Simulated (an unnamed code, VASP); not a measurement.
Two plane-wave programs on MnI3

```
Mn I
1.0
     5.74930    0.00000    0.00000
     0.00000    5.74930    0.00000
     0.00000    0.00000    5.74930
Mn I
1 3
Direct
  0.00000 0.00000 0.00000
  0.50000 0.00000 0.00000
  0.00000 0.00000 0.50000
  0.00000 0.50000 0.00000
```

Alike in both runs: task single point; functional LDA; k mesh 6 × 6 × 6; occupations gaussian, width 0.05 eV; collinear spin; Hubbard terms Mn d U = 3.9 eV.

```csv
,VASP,unnamed code
version,VASP 6.6.1,unnamed code
potentials or method,"VASP PAW LDA potentials, release 64 (Mn_pv, I)","scalar-relativistic, plane waves, PAW"
plane-wave cutoff (eV),520,420
valence electrons in the cell,34,66
```

The unnamed code gave:

* pressure (GPa): -2.2
* net moment per atom (μB): 1.08
* size of the moment on the site where the two differ most (μB): 4.54

Question: Estimate VASP's values.

Answer: Pressure (GPa): -2.4; net moment per atom (μB): 1.09; size of the moment on the site where the two differ most (μB): 4.47.

LDA's correlation is that of Perdew and Zunger in VASP and of Perdew and Wang (1992) in the unnamed code. Site moments also hang on the region over which each program counts them. The programs project onto different local orbitals, so the same U acts differently, and such runs can settle in different states. VASP's potentials hold 34 valence electrons a cell and the unnamed code's 66, so a difference there can come from the potentials and not from the codes. The unnamed code's warnings: filled band counts differ across k points.

Spin-orbit coupling is off throughout.

Cost of the runs:

|  | VASP | unnamed code |
| --- | --- | --- |
| wall time | not given | 17 s |
| run on | 1 core | 2 threads |
| processor | Intel Xeon 6975P-C (Granite Rapids) | Arm Neoverse V2 |
| launch command | `mpirun -np 1 vasp_std > vasp.out` | `dft run input.yaml --threads 2 --pin off --max-ram 2662MiB --backend cpu --events-out ev --progress --plain --runs-dir out` |

Each run was timed once on a shared host, so it is rough. A time includes anything else that the run computed. The unnamed code was a development build.
